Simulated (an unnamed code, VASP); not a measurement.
# One calculation of Al2Ru, two programs

```
Al Ru
1.0
     0.00000    3.79003    4.61103
     2.23569    0.00000    4.61103
     2.23569    3.79003    0.00000
Al Ru
4 2
Direct
  0.07905 0.42095 0.07905
  0.42095 0.07905 0.42095
  0.17095 0.82905 0.17095
  0.82905 0.17095 0.82905
  0.75000 0.75000 0.75000
  0.50000 0.50000 0.50000
```

Change from the starting cell: strain -0.050 along x and y, +0.050 along z, atoms carried along.

Alike in both runs: task single point; functional r2SCAN; k mesh 10 × 10 × 10; occupations gaussian, width 0.03 eV; no spin polarisation.

|  | VASP | unnamed code |
| --- | --- | --- |
| version | VASP 6.6.1 | unnamed code |
| potentials or method | VASP PAW PBE potentials, release 64 (Al, Ru_pv) | scalar-relativistic, plane waves, PAW |
| plane-wave cutoff (eV) | 520 | 500 |
| valence electrons in the cell | 40 | 44 |

|  | VASP | unnamed code | unnamed code less VASP |
| --- | --- | --- | --- |
| gap on the k mesh at the Fermi level (eV) | none | none | - |
| pressure (GPa) | 12.6 | 12.7 | +0.07 |
| traceless stress, the component that is largest in VASP (GPa) | -21.77 | -21.79 | -0.025 |
| rms of the force components (eV/Å) | 0.183 | 0.180 | -0.0033 |

VASP's potentials were made for PBE, not for r2SCAN. Atom by atom the forces differ by 0.003 eV/Å (rms over components). A gap of «none» marks a metal or a gap that the smearing closes. The functional is the same, so the differences come from potentials, cutoffs and numerics. VASP's potentials hold 40 valence electrons a cell and the unnamed code's 44, so a difference there can come from the potentials and not from the codes.

How long it took:

|  | VASP | unnamed code |
| --- | --- | --- |
| wall time | not given | 13 s |
| run on | 1 core | 2 threads |
| processor | Intel Xeon Platinum 8259CL (Skylake/Cascade Lake) | Intel Xeon 6975P-C (Granite Rapids) |
| launch command | `mpirun -np 1 vasp_std > vasp.out` | `dft run input.yaml --threads 2 --pin off --max-ram 5120MiB --backend cpu --events-out ev --progress --plain --runs-dir out` |

Each run was timed once on a host shared with other jobs, which can slow it. A time includes anything else that the run computed. The unnamed code was a development build. These times show the scale of the cost.
